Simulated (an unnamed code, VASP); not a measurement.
## One calculation of InAs, two programs

The input INCAR:

```
ALGO = Normal
EDIFF = 1E-6
ENCUT = 500
GGA = PE
GGA_COMPAT = F
ISIF = 2
ISMEAR = 0
LASPH = T
LCHARG = F
LREAL = F
LWAVE = F
NBANDS = 26
NELM = 120
PREC = Accurate
SIGMA = 0.15
```

The input KPOINTS:

```
k-points
0
Gamma
  10 10 8
```

The input POSCAR:

```
InAs
1.0
    0.0000000000     -3.0934008791     -3.0934008791
    0.0000000000      3.0934008791     -3.0934008791
    6.1868017581      0.0000000000      0.0000000000
In As
2 2
Direct
    0.4982550628      0.4982550628      0.5000000000
    0.0017449372      0.0017449372      0.0000000000
    0.0033943224      0.4966056776      0.2500000000
    0.4966056776      0.0033943224      0.7500000000
```

Input for the unnamed code:

```yaml
crystal:
  lattice:
    - [0.0, -3.0934008791, -3.0934008791]
    - [0.0, 3.0934008791, -3.0934008791]
    - [6.1868017581, 0.0, 0.0]
  atoms:
    - { symbol: In, position: [0.4982550628, 0.4982550628, 0.5] }
    - { symbol: In, position: [0.0017449372, 0.0017449372, 0.0] }
    - { symbol: As, position: [0.0033943224, 0.4966056776, 0.25] }
    - { symbol: As, position: [0.4966056776, 0.0033943224, 0.75] }
basis:
  ecutwfc: 420
kpoints:
  mp_grid: { grid: [10, 10, 8] }
hamiltonian:
  xc: pbe
  pseudopotentials: { kind: paw, paw: { folder: soft_1 } }
scf:
  occupations: { method: gaussian, width: 0.15 }
output:
  forces: true
  stress: true
  eigenvalues: true
```

Change from the starting cell: mode 9 frozen in at -0.021 Å and mode 12 at +0.000 Å (largest displacements).

Alike in both runs: task single point; functional PBE; k mesh 10 × 10 × 8; occupations gaussian, width 0.15 eV; no spin polarisation.

|  | VASP | unnamed code |
| --- | --- | --- |
| version | VASP 6.6.1 | unnamed code |
| potentials or method | VASP PAW PBE potentials, release 64 (In_d, As) | scalar-relativistic, plane waves, PAW |
| plane-wave cutoff (eV) | 500 | 420 |
| valence electrons in the cell | 36 | 56 |

```tsv
	VASP	unnamed code	unnamed code less VASP
gap on the k mesh at the Fermi level (eV)	none	none	-
pressure (GPa)	0.1	0.0	-0.04
rms of the force components (eV/Å)	0.119	0.118	-0.0003
```

Atom by atom the forces differ by 0.000 eV/Å (rms over components). A gap of «none» marks a metal or a gap that the smearing closes. VASP's potentials hold 36 valence electrons a cell and the unnamed code's 56, so a difference there can come from the potentials and not from the codes.

Cost of the runs:

- unnamed code: 49 s of wall time on 2 threads of an Arm Neoverse N1, started by `dft run input.yaml --threads 2 --pin off --max-ram 4096MiB --backend cpu --events-out ev --progress --plain --runs-dir out`.

Each time is that of a single run on a shared host, so it is rough. A run may also have computed things that aren't shown. The unnamed code was a development build.
